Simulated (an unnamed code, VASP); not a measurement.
**Ga2PN in VASP and in the unnamed code**

File INCAR:

```
SYSTEM = Ga2PN
PREC = Accurate
ENCUT = 600
EDIFF = 1E-6
ISMEAR = -1
SIGMA = 0.02
LREAL = .FALSE.
LASPH = .TRUE.
NELM = 120
ALGO = Normal
ISIF = 2
LWAVE = .FALSE.
LCHARG = .TRUE.
GGA = PE
LELF = .TRUE.
LVHAR = .TRUE.
NBANDS = 46
GGA_COMPAT = .FALSE.
```

File KPOINTS:

```
regular mesh
0
G
  8 4 6
  0 0 0
```

POSCAR

```
Ga2PN
1.0
    3.5158545192      0.0000000000      0.0000000000
    0.0000000000      7.1275412240      0.0000000000
    0.0000000000      0.0000000000      4.8880852670
N Ga P
2 4 2
Direct
    0.0000000000      0.3981677748     -0.0044085914
    0.5000000000      0.6018322252      0.4955914086
    0.5000000000      0.4024599633      0.2134539244
    0.0000000000      0.5975400367      0.7134539244
    0.5000000000      0.8398300964      0.2937425651
    0.0000000000      0.1601699036      0.7937425651
    0.0000000000      0.8628092699     -0.0027878981
    0.5000000000      0.1371907301      0.4972121019
```

Input for the unnamed code:

```yaml
crystal:
  lattice:
    - [3.5158545192, 0.0, 0.0]
    - [0.0, 7.127541224, 0.0]
    - [0.0, 0.0, 4.888085267]
  atoms:
    - { symbol: "N", position: [0.0, 0.3981677748, -0.0044085914] }
    - { symbol: Ga, position: [0.5, 0.4024599633, 0.2134539244] }
    - { symbol: "N", position: [0.5, 0.6018322252, 0.4955914086] }
    - { symbol: Ga, position: [0.0, 0.5975400367, 0.7134539244] }
    - { symbol: P, position: [0.0, 0.8628092699, -0.0027878981] }
    - { symbol: Ga, position: [0.5, 0.8398300964, 0.2937425651] }
    - { symbol: P, position: [0.5, 0.1371907301, 0.4972121019] }
    - { symbol: Ga, position: [0.0, 0.1601699036, 0.7937425651] }
kpoints:
  mp_grid: { grid: [8, 4, 6] }
  band_path:
    path:
      - [[0.0, 0.0, 0.0], [0.5, 1.099763442939e-33, 5.122533863321e-34], [0.5, 0.5, -8.750728881085e-19], [-8.478316386272e-51, 0.5, -8.750728881085e-19], [0.0, 0.0, 0.0], [2.510945436304e-50, -6.289564236743e-35, 0.5], [0.5, 1.040580932145e-33, 0.5], [0.5, 0.5, 0.5], [-2.115103418258e-51, 0.5, 0.5], [2.510945436304e-50, -6.289564236743e-35, 0.5]]
      - [[0.5, 1.099763442939e-33, 5.122533863321e-34], [0.5, 1.040580932145e-33, 0.5]]
      - [[-8.478316386272e-51, 0.5, -8.750728881085e-19], [-2.115103418258e-51, 0.5, 0.5]]
      - [[0.5, 0.5, -8.750728881085e-19], [0.5, 0.5, 0.5]]
    npoints: 10
hamiltonian:
  xc: pbe
scf:
  occupations: { method: fermi_dirac, width: 0.02 }
  n_extra_bands: 6
output:
  forces: true
  stress: true
  eigenvalues: true
```

Alike in both runs: task single point; functional PBE; k mesh 8 × 4 × 6; occupations fermi-dirac, width 0.02 eV; no spin polarisation.

|  | VASP | unnamed code |
| --- | --- | --- |
| version | VASP 6.6.1 | unnamed code |
| potentials or method | VASP PAW PBE potentials, release 64 (N, Ga_d, P) | plane waves, PAW |
| plane-wave cutoff (eV) | 600 | 420 |
| valence electrons in the cell | 72 | 72 |

The unnamed code gave:

```
pressure (GPa)                     : 3.8
rms of the force components (eV/Å) : 0.048
```

Q: What did VASP give for the same quantities?

A: Pressure (GPa): 3.7; rms of the force components (eV/Å): 0.047.

The functional is the same, so the differences come from potentials, cutoffs and numerics.

How long it took:

|  | VASP | unnamed code |
| --- | --- | --- |
| wall time | not given | 16 s |
| run on | 1 core | 4 threads |
| processor | Intel Xeon 6975P-C | Arm Neoverse V2 |
| launch command | `mpirun -np 1 vasp_std > vasp.out` | `dft run input.yaml --threads 4 --pin off --max-ram 6451MiB --backend cpu --events-out ev --progress --plain --runs-dir out` |

Each run was timed once on a shared host, so it is rough. A time includes anything else that the run computed. The unnamed code was a development build. These times show the scale of the cost.
